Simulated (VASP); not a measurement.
Write the native input for VASP 6.6.1 that does the following.

```
Task                   : single point
Functional             : PBEsol
Potentials or basis    : VASP PAW PBE potentials, release 64 (Cd, Te)
Cutoff                 : 400 eV
k mesh                 : 6 × 6 × 3
Occupations            : fermi-dirac, width 0.05 eV
Spin                   : no spin polarisation
Dipole correction      : no
Further INCAR settings : ALGO = Normal; EDIFF = 1e-06; NBANDS = 36
```

The structure of CdTe lies in POSCAR:

```
CdTe
1.0
    3.2194050000     -3.2194050000      0.0000000000
    0.0000000000      3.2194050000     -3.2194050000
    6.5307794867      6.5307794867      6.5307794867
Cd Te
3 3
Direct
    0.0000000000      0.0000000000      0.0009557000
    0.3333333000      0.6666667000      0.3342890000
    0.6666667000      0.3333333000      0.6676224000
    0.0000000000      0.0000000000      0.2490443000
    0.3333333000      0.6666667000      0.5823776000
    0.6666667000      0.3333333000      0.9157110000
```

One way to write it, as run:

INCAR

```
ALGO = Normal ; EDIFF = 1E-6
ENCUT = 400 ; GGA = PS
GGA_COMPAT = False ; ISIF = 2
ISMEAR = -1 ; LASPH = True
LCHARG = False ; LREAL = False
LWAVE = False ; NBANDS = 36
NELM = 120 ; PREC = Accurate
SIGMA = 0.05
```

KPOINTS

```
k-points
0
Gamma
  6 6 3
```

Potentials or basis: VASP PAW PBE potentials, release 64 (Cd, Te).

The run is started by

```console
$ cat potpaw_PBE.64/Cd/POTCAR potpaw_PBE.64/Te/POTCAR > POTCAR
$ mpirun -np 1 vasp_std > vasp.out
```

It gave:

```
Pressure               : 0.3 GPa
Band gap on the k mesh : 0.65 eV
```

Caveat: semilocal functionals underestimate gaps, and a narrow one can read as zero; the PAW data sets were made with another functional, which shifts forces and pressure a little; spin-orbit coupling is left out, which moves the levels of the heavy elements.

Wall time 81 s on 1 thread of Intel Xeon 8481C (shared host), peak memory 0.28 GiB.
